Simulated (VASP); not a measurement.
Set up this calculation in VASP 6.6.1, as the native input.

```yaml
Task: relaxation of cell and atoms
Functional: PBE
Potentials_or_basis: VASP PAW PBE potentials, release 64 (Ta_pv, Te, I)
Cutoff: 600 eV
k_mesh: 4 × 4 × 4
Occupations: gaussian, width 0.1 eV
Spin: no spin polarisation
Dipole_correction: no
Further_INCAR_settings: ALGO = Normal; EDIFF = 1e-06; IBRION = 2; EDIFFG = -0.04; NSW = 90; ISIF = 3
```

The structure of TaTeI lies in POSCAR:

```
TaTeI
1.0
    5.3286096600      0.0000000000      0.0000000000
    0.0000000000      5.3286096600      0.0000000000
    0.0000000000      0.0000000000      5.4090415500
Ta Te I
1 1 1
Direct
    0.5000000000      0.5000000000      0.5000000000
    0.0000000000      0.0000000000      0.0000000000
    0.0000000000      0.0000000000      0.5000000000
```

The cell was generated, and may not be a known phase.

The input as run:

INCAR

```
SYSTEM = TaTeI
PREC = Accurate
ENCUT = 600
EDIFF = 1E-6
ISMEAR = 0
SIGMA = 0.1
LREAL = .FALSE.
LASPH = .TRUE.
NELM = 100
ALGO = Normal
ISIF = 3
LWAVE = .FALSE.
LCHARG = .FALSE.
GGA = PE
IBRION = 2
NSW = 90
EDIFFG = -0.04
```

KPOINTS

```
Automatic mesh
0
G
  4 4 4
  0 0 0
```

Potentials or basis: VASP PAW PBE potentials, release 64 (Ta_pv, Te, I).

Launch:

```sh
$ cat potpaw_PBE.64/Ta_pv/POTCAR potpaw_PBE.64/Te/POTCAR potpaw_PBE.64/I/POTCAR > POTCAR
$ mpirun -np 1 vasp_std > vasp.out
```

Results of the run:

```json
{"Relaxed volume": "32.39 Å³/atom", "Relaxed cell": "a = 3.855 Å, b = 3.855 Å, c = 6.539 Å, α = 90.00°, β = 90.00°, γ = 90.00°", "Space group after relaxing (to 0.1 Å)": "P4/mmm (No. 123)", "Pressure after relaxing": "-0.1 GPa", "Band gap on the k mesh": "zero (bands 12 and 13 overlap by 1.25 eV)"}
```

Caveat: the volume moved by over 15 % at a fixed basis, so the end points are rough; spin-orbit coupling is left out, which moves the levels of the heavy elements.

It took 8.1 min on 1 thread of Intel(R) Xeon(R) 6975P-C (Granite Rapids), with other jobs on the host, peak memory 0.42 GiB.
